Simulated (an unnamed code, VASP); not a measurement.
Two plane-wave programs on PbS

Contents of POSCAR:

```
PbS
1.0
    4.2169522659      0.0000000000      0.0000000000
    0.0000000000      4.2158819089      0.0000000000
    0.0000000000      0.0000000000     28.8670375036
Pb S
2 2
Direct
    0.0511194397      0.0000000000      0.3786676966
    0.5511194397      0.5000000000      0.2795224622
    0.5488805603      0.5000000000      0.3716141904
    0.0488805603      0.0000000000      0.2865759684
```

File INCAR.step1:

```
SYSTEM = PbS
ALGO = Normal ; DIPOL = 0.5 0.5 0.329
EDIFF = 1E-5 ; ENCUT = 400
GGA = PE ; GGA_COMPAT = .False.
IDIPOL = 3 ; ISIF = 2
ISMEAR = 0 ; LASPH = .True.
LCHARG = .False. ; LDIPOL = .True.
LREAL = .False. ; LWAVE = .True.
NBANDS = 28 ; NELM = 120
NELMDL = -8 ; PREC = Accurate
SIGMA = 0.01
```

INCAR.step2

```
SYSTEM = PbS
ALGO = Normal ; DIPOL = 0.5 0.5 0.329
EDIFF = 1E-6 ; ENCUT = 400
GGA = PE ; GGA_COMPAT = .False.
HFSCREEN = 0.2079 ; IDIPOL = 3
ISIF = 2 ; ISMEAR = 0
ISTART = 1 ; LASPH = .True.
LCHARG = .False. ; LDIPOL = .True.
LHFCALC = .True. ; LREAL = .False.
LWAVE = .False. ; NBANDS = 28
NELM = 120 ; PREC = Accurate
PRECFOCK = Normal ; SIGMA = 0.01
```

Contents of KPOINTS:

```
k-points
0
Gamma
  4 4 1
  0 0 0
```

Input for the unnamed code:

```yaml
crystal:
  lattice:
    - [4.2169522659, 0.0, 0.0]
    - [0.0, 4.2158819089, 0.0]
    - [0.0, 0.0, 28.8670375036]
  atoms:
    - { symbol: Pb, position: [0.0511194397, 0.0, 0.3786676966] }
    - { symbol: S, position: [0.5488805603, 0.5, 0.3716141904] }
    - { symbol: Pb, position: [0.5511194397, 0.5, 0.2795224622] }
    - { symbol: S, position: [0.0488805603, 0.0, 0.2865759684] }
  periodic: [true, true, false]
kpoints:
  mp_grid: { grid: [4, 4, 1] }
  band_path:
    path:
      - [0.0, 0.0, 0.0]
      - [0.5, 0.0, 0.0]
      - [0.5, 0.5, 0.0]
      - [0.0, 0.5, 0.0]
      - [0.40625, 0.0, 0.0]
      - [0.0, 0.421875, 0.0]
      - [0.0, 0.4, 0.0]
    npoints: 1
hamiltonian:
  xc: hse06
scf:
  occupations: { method: fixed }
  n_extra_bands: 5
output:
  forces: true
  stress: true
  eigenvalues: true
```

Alike in both runs: task single point; functional HSE06; k mesh 4 × 4 × 1; no spin polarisation.

```csv
,VASP,unnamed code
version,VASP 6.6.1,unnamed code
potentials or method,"VASP PAW PBE potentials, release 64 (Pb_d, S)","plane waves, PAW"
plane-wave cutoff (eV),400,420
occupations,"gaussian, width 0.01 eV",fixed
valence electrons in the cell,40,40
```

The unnamed code gave:

```
gap on the k mesh at the Fermi level (eV) : 2.75
rms of the force components (eV/Å)        : 0.046
```

Estimate VASP's values.

gap on the k mesh at the Fermi level (eV): 2.75; rms of the force components (eV/Å): 0.047.

The unnamed code's warnings: stress exchange threshold loose, stress scf threshold loose.

Spin-orbit coupling is off throughout.

Run times:

|  | unnamed code | VASP |
| --- | --- | --- |
| wall time | 5.1 min | not given |
| run on | 4 threads | 1 core |
| processor | Arm Neoverse V2 | Intel Xeon 8259CL |
| launch command | `dft run input.yaml --threads 4 --pin off --max-ram 5529MiB --backend cpu --events-out ev --progress --plain --runs-dir out` | `mpirun -np 1 vasp_std > vasp.out` |

Each run was timed once on a shared host, so it is rough. A time includes anything else that the run computed. The unnamed code was a development build. These times show the scale of the cost.
